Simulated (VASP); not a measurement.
A run of VASP 6.6.1 is set up as follows.

File POSCAR:

```
Si2W
1.0
   -1.6614900107      1.6614900107      4.0088874260
    1.6614900107     -1.6614900107      4.0088874260
    1.6614900107      1.6614900107     -4.0088874260
Si W
2 1
Direct
    0.3367226555      0.3367226555      0.0000000000
    0.6632773445      0.6632773445      0.0000000000
    0.0000000000      0.0000000000      0.0000000000
```

File INCAR.step1:

```
ALGO = Normal
EDIFF = 1E-4
ENCUT = 520
GGA = PE
ISMEAR = 0
LASPH = True
LCHARG = False
LREAL = False
LWAVE = True
NBANDS = 18
NELM = 80
PREC = Accurate
SIGMA = 0.1
```

The input INCAR.step2:

```
ALGO = Normal
EDIFF = 1E-7
ENCUT = 520
ISIF = 2
ISMEAR = 0
ISTART = 1
LASPH = True
LCHARG = True
LELF = True
LMIXTAU = True
LREAL = False
LVHAR = True
LWAVE = False
METAGGA = R2SCAN
NBANDS = 18
NELM = 80
PREC = Accurate
SIGMA = 0.1
```

Contents of KPOINTS:

```
k-points
0
Gamma
  18 18 18
```

Potentials or basis: VASP PAW PBE potentials, release 64 (Si, W_sv).

Launch:

```sh
$ cat potpaw_PBE.64/Si/POTCAR potpaw_PBE.64/W_sv/POTCAR > POTCAR
$ cp INCAR.step1 INCAR
$ mpirun -np 1 vasp_std > vasp.out
$ cp INCAR.step2 INCAR
$ mpirun -np 1 vasp_std > vasp.out
```

Question: Predict the band gap on the k mesh.

Answer: Zero (bands 11 and 12 overlap by 1.06 eV).

Question: What does it give for the pressure?

Answer: -17.8 GPa.

Question: Predict the largest force.

Answer: 0.005 eV/Å.

Forces in eV/Å, atoms in the order of the input:
```
Si   0.000  0.000 -0.005
Si   0.000  0.000  0.005
W    0.000  0.000  0.000
```

Caveat: the cell stands under tension; the PAW data sets were made with another functional, which shifts forces and pressure a little; spin-orbit coupling is left out, which moves the levels of the heavy elements.

Cost: the r2SCAN single point behind this (3 atoms in its input) took 29 min of wall time on one MPI rank of Intel Xeon Platinum 8259CL (Skylake/Cascade Lake). The host was shared with other jobs, which can slow a run.
